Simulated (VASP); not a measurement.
# Ge6Cl in VASP: further runs

Runs on Ge6Cl. Level: PBE. Tasks: single point.

Everything below comes from runs of VASP 6.6.1. Logs are shortened: lines on timing, memory, paths and dates and some standing lists are left out, and cuts for length are marked.

### 1 The cell of the first run

The cell holds a slab with vacuum, 7 atoms: a = 4.074 Å, b = 5.762 Å, c = 19.524 Å, α = 90.00°, β = 90.00°, γ = 90.00°.

### 2 Single point, PBE

The input, INCAR:

```
SYSTEM = Ge6Cl
ALGO = Normal
DIPOL = 0.5 0.5 0.332
EDIFF = 1E-6
ENCUT = 520
GGA = PE
IDIPOL = 3
ISIF = 2
ISMEAR = 0
LASPH = .True.
LCHARG = .False.
LDIPOL = .True.
LREAL = .False.
LWAVE = .False.
NBANDS = 54
NELM = 80
PREC = Accurate
SIGMA = 0.1
```

The input, KPOINTS:

```
k-points
0
Gamma
  7 5 1
  0 0 0
```

The input, POSCAR:

```
Ge6Cl
1.0
    4.0740542216      0.0000000000      0.0000000000
    0.0000000000      5.7615827340      0.0000000000
    0.0000000000      0.0000000000     19.5242196567
Ge Cl
6 1
Direct
    0.5000000000      0.0000000000      0.2048737450
    0.0000000000      0.2500000000      0.2048737450
    0.0000000000      0.5005156580      0.3087424243
    0.5000000000      0.7494843420      0.3087424243
    0.5000000000      0.0069199668      0.4109879830
    0.0000000000      0.2430800332      0.4109879830
    0.8333333333      0.6735866335      0.4748230566
```

Potentials or basis: VASP PAW PBE potentials, release 64 (Ge_d, Cl).

Command:

```sh
cat potpaw_PBE.64/Ge_d/POTCAR potpaw_PBE.64/Cl/POTCAR > POTCAR
mpirun -np 1 vasp_std > vasp.out
```

OUTCAR:

```text
SYSTEM = Ge6Cl
   EDIFF = 1E-6
   ENCUT = 520
   GGA = PE
   ISIF = 2
   ISMEAR = 0
   LASPH = .True.
   LREAL = .False.
   NELM = 80
   PREC = Accurate

 ion  position               nearest neighbor table
   1  0.500  0.000  0.205-   4 2.49   2 2.49   2 2.49
   2  0.000  0.250  0.205-   3 2.49   1 2.49   1 2.49
   3  0.000  0.501  0.309-   6 2.49   2 2.49   4 2.49   4 2.49
   4  0.500  0.749  0.309-   5 2.49   1 2.49   3 2.49   3 2.49
   5  0.500  0.007  0.411-   6 2.45   6 2.45   4 2.49   7 2.66
   6  0.000  0.243  0.411-   5 2.45   5 2.45   3 2.49
   7  0.833  0.674  0.475-   5 2.66

  LATTYP: Found a simple orthorhombic cell.
 ALAT       =     4.0740542216
 B/A-ratio  =     1.4142135624
 C/A-ratio  =     4.7923318136

  Lattice vectors:

 A1 = (   4.0740542216,   0.0000000000,   0.0000000000)
 A2 = (   0.0000000000,   5.7615827340,   0.0000000000)
 A3 = (   0.0000000000,   0.0000000000,  19.5242196567)

Analysis of symmetry for initial positions (statically):
=====================================================================
 Subroutine PRICEL returns:
 Original cell was already a primitive cell.

 Routine SETGRP: Setting up the symmetry group for a
 simple orthorhombic supercell.

 Subroutine GETGRP returns: Found  1 space group operations
 (whereof  1 operations were pure point group operations)
 out of a pool of  8 trial point group operations.

The static configuration has the point symmetry C_1 .

Analysis of symmetry for dynamics (positions and initial velocities):
=====================================================================
 Subroutine PRICEL returns:
 Original cell was already a primitive cell.

 Routine SETGRP: Setting up the symmetry group for a
 simple orthorhombic supercell.

 Subroutine GETGRP returns: Found  1 space group operations
 (whereof  1 operations were pure point group operations)
 out of a pool of  8 trial point group operations.

The dynamic configuration has the point symmetry C_1 .

 Subroutine INISYM returns: Found  1 space group operations
 (whereof  1 operations are pure point group operations),
 and found     1 'primitive' translations

----------------------------------------------------------------------------------------

                                     Primitive cell

  volume of cell :     458.2920

  direct lattice vectors                    reciprocal lattice vectors
     4.074054222  0.000000000  0.000000000     0.245455742  0.000000000  0.000000000
     0.000000000  5.761582734  0.000000000     0.000000000  0.173563419  0.000000000
     0.000000000  0.000000000 19.524219657     0.000000000  0.000000000  0.051218436

  length of vectors
     4.074054222  5.761582734 19.524219657     0.245455742  0.173563419  0.051218436

  position of ions in fractional coordinates (direct lattice)
     0.500000000  0.000000000  0.204873745
     0.000000000  0.250000000  0.204873745
     0.000000000  0.500515658  0.308742424
     0.500000000  0.749484342  0.308742424
     0.500000000  0.006919967  0.410987983
     0.000000000  0.243080033  0.410987983
     0.833333333  0.673586634  0.474823057

  ion indices of the primitive-cell ions
   primitive index   ion index
                 1           1
                 2           2
                 3           3
                 4           4
                 5           5
                 6           6
                 7           7

----------------------------------------------------------------------------------------

 KPOINTS: k-points

Automatic generation of k-mesh.
 Grid dimensions read from file:
 generate k-points for:    7    5    1

 Generating k-lattice:

  Cartesian coordinates                     Fractional coordinates (reciprocal lattice)
     0.035065106  0.000000000  0.000000000     0.142857143  0.000000000  0.000000000
     0.000000000  0.034712684  0.000000000     0.000000000  0.200000000  0.000000000
     0.000000000  0.000000000  0.051218436     0.000000000  0.000000000  1.000000000

  Length of vectors
     0.035065106  0.034712684  0.051218436

  Shift w.r.t. Gamma in fractional coordinates (k-lattice)
     0.000000000  0.000000000  0.000000000

 Subroutine IBZKPT returns following result:
 ===========================================

 Found     18 irreducible k-points:

 Following reciprocal coordinates:
            Coordinates               Weight
  0.000000  0.000000  0.000000      1.000000
  0.142857  0.000000  0.000000      2.000000
  0.285714  0.000000  0.000000      2.000000
  0.428571  0.000000  0.000000      2.000000
  0.000000  0.200000  0.000000      2.000000
  0.142857  0.200000  0.000000      2.000000
[... 10 lines left out ...]
  0.428571  0.400000  0.000000      2.000000
  0.428571 -0.400000  0.000000      2.000000
   k-points           NKPTS =     18   k-points in BZ     NKDIM =     18   number of bands    NBANDS=     54
   number of dos      NEDOS =    301   number of ions     NIONS =      7
   total plane-waves  NPLWV = 216000
   dimension x,y,z NGX =    30 NGY =   48 NGZ =  150
   dimension x,y,z NGXF=    60 NGYF=   96 NGZF=  300
   ions per type =               6   1
   NGX,Y,Z   is equivalent  to a cutoff of  12.24, 13.85, 12.77 a.u.
   NGXF,Y,Z  is equivalent  to a cutoff of  24.48, 27.70, 25.54 a.u.
 SYSTEM =  Ge6Cl
   PREC   = accura    normal or accurate (medium, high low for compatibility)
   ISTART =      0    job   : 0-new  1-cont  2-samecut
   ICHARG =      2    charge: 1-file 2-atom 10-const
   ISPIN  =      1    spin polarized calculation?
   LNONCOLLINEAR =      F non collinear calculations
   LSORBIT =      F    spin-orbit coupling
   LASPH  =      T    aspherical Exc in radial PAW
   ENCUT  =  520.0 eV  38.22 Ry    6.18 a.u.   7.58 10.71 36.30*2*pi/ulx,y,z
   NELM   =     80;   NELMIN=  2; NELMDL= -5     # of ELM steps
   EDIFF  = 0.1E-05   stopping-criterion for ELM
   LREAL  =      F    real-space projection
   EDIFFG = 0.1E-04   stopping-criterion for IOM
   NSW    =      0    number of steps for IOM
   IBRION =     -1    ionic relax: 0-MD 1-quasi-New 2-CG
   NFREE  =      0    steps in history (QN), initial steepest desc. (CG)
   ISIF   =      2    stress and relaxation
   ISYM   =      2    0-nonsym 1-usesym 2-fastsym
   POTIM  = 0.5000    time-step for ionic-motion
   TEBEG  =    0.0;   TEEND  =   0.0 temperature during run
   PSTRESS=    0.0 pullay stress
   NELECT =      91.0000    total number of electrons
   NUPDOWN=      -1.0000    fix difference up-down
   EMIN   =  10.00;   EMAX   =-10.00  energy-range for DOS
   EFERMI =   0.00;   METHOD = LEGACY
   ISMEAR =     0;   SIGMA  =   0.10  broadening in eV -4-tet -1-fermi 0-gaus
   EFERMI_NEDOS =   21; number of points for ismear=-14 and -15
   IALGO  =     38    algorithm
   IMIX   =      4    mixing-type and parameters
     AMIX     =   0.40;   BMIX     =  1.00
     AMIX_MAG =   1.60;   BMIX_MAG =  1.00
  volume/ion in A,a.u.               =      65.47       441.82
  Fermi-wavevector in a.u.,A,eV,Ry     =   0.955083  1.804846 12.411015  0.912184
  Thomas-Fermi vector in A             =   2.083889
   LORBIT       =      0    0 simple, 1 ext, 2 COOP (PROOUT), +10 PAW based schemes
   GGA     = PE    functional components
   LHFCALC =     F    Hartree Fock is set to
   AEXX    =    0.0000 exact exchange contribution
   IVDW    =     0    specifies the selected vdW correction
   LEPSILON=     F    determine dielectric tensor
   LRPA    =     F    only Hartree local field effects (RPA)
 non-spin polarized calculation
 Gauss-broadening in eV      SIGMA  =   0.10
  energy-cutoff  :      520.00
  volume of cell :      458.29
 maximum number of plane-waves:     12387
   NGX = 15   NGY = 21   NGZ = 73

 number of electron      90.9999936 magnetization

 dipolmoment           0.000000      0.000000      0.118678 electrons x Angstroem

 Free energy of the ion-electron system (eV)
  ---------------------------------------------------
  ext. energy  EPLUGINS =         0.00000000
  ---------------------------------------------------
  free energy    TOTEN  =       -27.10158238 eV

  energy without entropy =      -27.07332909  energy(sigma->0) =      -27.08745573

 E-fermi :  -1.8288     XC(G=0):  -4.1886

 val. band max:       -1.8331647493   @ k =   0.1429   0.0000   0.0000
 cond. band min:      -1.7915419588   @ k =   0.1429   0.2000   0.0000
 fundamental gap:      0.0416227905
 Fermi energy:        -1.8287677036

 k-point     1 :       0.0000    0.0000    0.0000
  band No.  band energies     occupation
      1     -26.7166      2.00000
      2     -26.6809      2.00000
      3     -26.6577      2.00000
      4     -26.6237      2.00000
      5     -26.5993      2.00000
      6     -26.5871      2.00000
[... 46 lines left out ...]
     53       1.7327      0.00000
     54       2.5273      0.00000

 k-point     2 :       0.1429    0.0000    0.0000
  band No.  band energies     occupation
      1     -26.7181      2.00000
      2     -26.6812      2.00000
      3     -26.6593      2.00000
      4     -26.6246      2.00000
      5     -26.6034      2.00000
      6     -26.5756      2.00000
[... 46 lines left out ...]
     53       1.9254      0.00000
     54       1.9989      0.00000

 k-point     3 :       0.2857    0.0000    0.0000
  band No.  band energies     occupation
      1     -26.7179      2.00000
      2     -26.6828      2.00000
      3     -26.6622      2.00000
      4     -26.6293      2.00000
      5     -26.6040      2.00000
      6     -26.5621      2.00000
[... 46 lines left out ...]
     53       2.4471      0.00000
     54       3.2953      0.00000
[... 742 lines left out ...]
 k-point    17 :       0.4286    0.4000    0.0000
  band No.  band energies     occupation
      1     -26.7130      2.00000
      2     -26.6865      2.00000
      3     -26.6647      2.00000
      4     -26.6334      2.00000
      5     -26.6064      2.00000
      6     -26.5649      2.00000
[... 46 lines left out ...]
     53       3.0105      0.00000
     54       3.3593      0.00000

 k-point    18 :       0.4286   -0.4000    0.0000
  band No.  band energies     occupation
      1     -26.7128      2.00000
      2     -26.6865      2.00000
      3     -26.6647      2.00000
      4     -26.6335      2.00000
      5     -26.6065      2.00000
      6     -26.5649      2.00000
[... 46 lines left out ...]
     53       2.9427      0.00000
     54       3.4525      0.00000

------------------------ aborting loop because EDIFF is reached ----------------------------------------

 vacuum level on the upper side and lower side of the slab       (xc-potential included)         0.343        -0.468

  FORCE on cell =-STRESS in cart. coord.  units (eV):
  Direction    XX          YY          ZZ          XY          YZ          ZX
  --------------------------------------------------------------------------------------
  -------------------------------------------------------------------------------------
  Total        1.4183689     -1.2499507      0.9991164      0.8818511      0.2915248     -0.4421715
  in kB        4.9585819     -4.3697963      3.4928857      3.0829290      1.0191634     -1.5458203
  external PRESSURE =       1.3605571 kB  Pullay stress =       0.0000000 kB

 VOLUME and BASIS-vectors are now :
 -----------------------------------------------------------------------------
  energy-cutoff  :      520.00
  volume of cell :      458.29
      direct lattice vectors                 reciprocal lattice vectors
     4.074054222  0.000000000  0.000000000     0.245455742  0.000000000  0.000000000
     0.000000000  5.761582734  0.000000000     0.000000000  0.173563419  0.000000000
     0.000000000  0.000000000 19.524219657     0.000000000  0.000000000  0.051218436

 POSITION                                       TOTAL-FORCE (eV/Angst)
 -----------------------------------------------------------------------------------
      2.03703      0.00000      4.00000        -0.118443      0.252482     -0.094507
      0.00000      1.44040      4.00000         0.121748     -0.320178      0.004149
      0.00000      2.88376      6.02795         0.143054     -0.206884     -0.084008
      2.03703      4.31822      6.02795        -0.113605      0.204526     -0.260844
      2.03703      0.03987      8.02422         0.603184     -0.799700      0.306274
      0.00000      1.40053      8.02422        -0.339078      0.857476      0.131406
      3.39505      3.88093      9.27055        -0.296859      0.012278     -0.002469
 -----------------------------------------------------------------------------------
    total drift:                                0.000006      0.000244     -0.000904

  FREE ENERGIE OF THE ION-ELECTRON SYSTEM (eV)
  ---------------------------------------------------
  free  energy   TOTEN  =       -27.1015823781 eV

  energy  without entropy=      -27.0733290856  energy(sigma->0) =      -27.08745573

 vacuum level on the upper side and lower side of the slab         3.683         2.828
```

Run time: 9 min. Hardware: 1 thread of Intel Xeon 6975P-C (Granite Rapids), shared host; peak memory 0.68 GiB.

Results:

```yaml
Free_energy: -27.1016 eV
Largest_force: 1.047 eV/Å
Band_gap_on_the_k_mesh: zero (an odd number of electrons rules out a gap without spin polarisation)
```

Forces on the atoms (eV/Å):
```
Ge  -0.118  0.252 -0.095
Ge   0.122 -0.320  0.004
Ge   0.143 -0.207 -0.084
Ge  -0.114  0.205 -0.261
Ge   0.603 -0.800  0.306
Ge  -0.339  0.857  0.131
Cl  -0.297  0.012 -0.002
```

Levels at points of the mesh, in eV from the Fermi level:
| k point | band 44 | band 45 | band 46 | band 47 | band 48 | band 49 |
| --- | --- | --- | --- | --- | --- | --- |
| (0.00, 0.00, 0.00) | -1.00 | -0.33 | -0.09 | 1.02 | 1.42 | 1.70 |

Caveat: an odd number of electrons without spin polarisation forces a metal; a magnetic or distorted state may lie lower.

### 3 Single point, PBE

The input, INCAR:

```
PREC = Accurate ; ENCUT = 520
EDIFF = 1E-6 ; ISMEAR = 0
SIGMA = 0.1 ; LREAL = F
LASPH = T ; NELM = 100
ALGO = Normal ; ISIF = 2
LWAVE = F ; LCHARG = T
LDIPOL = T ; IDIPOL = 3
DIPOL = 0.5 0.5 0.339 ; GGA = PE
LELF = T ; LVHAR = T
LVACPOTAV = T ; NBANDS = 54
```

The input, KPOINTS:

```
Automatic mesh
0
Gamma
  7 5 1
```

Changes to POSCAR since step 2:

```diff
@@ -14,2 +14,2 @@
     0.0000000000      0.2430800332      0.4109879830
-    0.8333333333      0.6735866335      0.4748230566
+    0.6666666667      0.0069199668      0.5248299791
```

Potentials or basis: VASP PAW PBE potentials, release 64 (Ge_d, Cl).

Command:

```sh
cat potpaw_PBE.64/Ge_d/POTCAR potpaw_PBE.64/Cl/POTCAR > POTCAR
mpirun -np 1 vasp_std > vasp.out
```

OUTCAR:

```text
PREC = Accurate
   ENCUT = 520
   EDIFF = 1E-6
   ISMEAR = 0
   LREAL = F
   LASPH = T
   NELM = 100
   ISIF = 2
   GGA = PE

 ion  position               nearest neighbor table
   1  0.500  0.000  0.205-   4 2.49   2 2.49   2 2.49
   2  0.000  0.250  0.205-   3 2.49   1 2.49   1 2.49
   3  0.000  0.501  0.309-   6 2.49   2 2.49   4 2.49   4 2.49
   4  0.500  0.749  0.309-   5 2.49   1 2.49   3 2.49   3 2.49
   5  0.500  0.007  0.411-   7 2.32   6 2.45   6 2.45   4 2.49
   6  0.000  0.243  0.411-   5 2.45   5 2.45   3 2.49
   7  0.667  0.007  0.525-   5 2.32
[... 1232 lines left out ...]
  Total        1.4913194      1.6453649     -0.2846574     -0.1115209      0.2428466     -0.5798529
  in kB        5.2136150      5.7521543     -0.9951549     -0.3898743      0.8489855     -2.0271512
  external PRESSURE =       3.3235381 kB  Pullay stress =       0.0000000 kB

 VOLUME and BASIS-vectors are now :
 -----------------------------------------------------------------------------
  energy-cutoff  :      520.00
  volume of cell :      458.29
      direct lattice vectors                 reciprocal lattice vectors
     4.074054222  0.000000000  0.000000000     0.245455742  0.000000000  0.000000000
     0.000000000  5.761582734  0.000000000     0.000000000  0.173563419  0.000000000
     0.000000000  0.000000000 19.524219657     0.000000000  0.000000000  0.051218436

 POSITION                                       TOTAL-FORCE (eV/Angst)
 -----------------------------------------------------------------------------------
      2.03703      0.00000      4.00000        -0.049688     -0.009010     -0.247854
      0.00000      1.44040      4.00000         0.048434     -0.227275      0.461655
      0.00000      2.88376      6.02795         0.051124      0.059786     -0.035848
      2.03703      4.31822      6.02795         0.020850     -0.161360     -0.285626
      2.03703      0.03987      8.02422         0.392758      0.473992      0.495953
      0.00000      1.40053      8.02422        -0.264965      0.273308     -0.377744
      2.71604      0.03987     10.24690        -0.198512     -0.409442     -0.010535
 -----------------------------------------------------------------------------------
    total drift:                               -0.000023      0.000268     -0.001980

  FREE ENERGIE OF THE ION-ELECTRON SYSTEM (eV)
  ---------------------------------------------------
  free  energy   TOTEN  =       -27.1888116634 eV

  energy  without entropy=      -27.1846621976  energy(sigma->0) =      -27.18673693

 vacuum level on the upper side and lower side of the slab         3.959         2.684
```

OSZICAR:

```text
N       E                     dE             d eps       ncg     rms          rms(c)
DAV:   1     0.914744762061E+03    0.91474E+03   -0.46344E+04  2470   0.273E+03
DAV:   2     0.129087159399E+03   -0.78566E+03   -0.76659E+03  2320   0.701E+02
DAV:   3    -0.169688985387E+02   -0.14606E+03   -0.14429E+03  2694   0.212E+02
[... 18 lines left out ...]
DAV:  22    -0.271888011267E+02   -0.65987E-05   -0.41660E-07  1366   0.132E-02    0.722E-04
DAV:  23    -0.271888053570E+02   -0.42304E-05   -0.35144E-07  1292   0.664E-03    0.515E-04
DAV:  24    -0.271888088036E+02   -0.34465E-05   -0.11866E-07  1288   0.800E-03    0.294E-04
DAV:  25    -0.271888108516E+02   -0.20480E-05   -0.86757E-08  1292   0.528E-03    0.228E-04
DAV:  26    -0.271888116634E+02   -0.81183E-06   -0.72717E-08  1244   0.282E-03
   1 F= -.27188812E+02 E0= -.27186737E+02  d E =-.414947E-02
```

Run time: 11 min. Hardware: 1 thread of Intel Xeon 6975P-C (Granite Rapids), shared host; peak memory 0.7 GiB.

Results:

| Item | Value |
| --- | --- |
| Free energy | -27.1888 eV |
| Largest force | 0.791 eV/Å |
| Band gap on the k mesh | zero (an odd number of electrons rules out a gap without spin polarisation) |

Forces on the atoms (eV/Å):
```
Ge  -0.050 -0.009 -0.248
Ge   0.048 -0.227  0.462
Ge   0.051  0.060 -0.036
Ge   0.021 -0.161 -0.286
Ge   0.393  0.474  0.496
Ge  -0.265  0.273 -0.378
Cl  -0.199 -0.409 -0.011
```

Caveat: an odd number of electrons without spin polarisation forces a metal; a magnetic or distorted state may lie lower.

The gap in the log of VASP goes by the Fermi energy; the results here count the filled bands.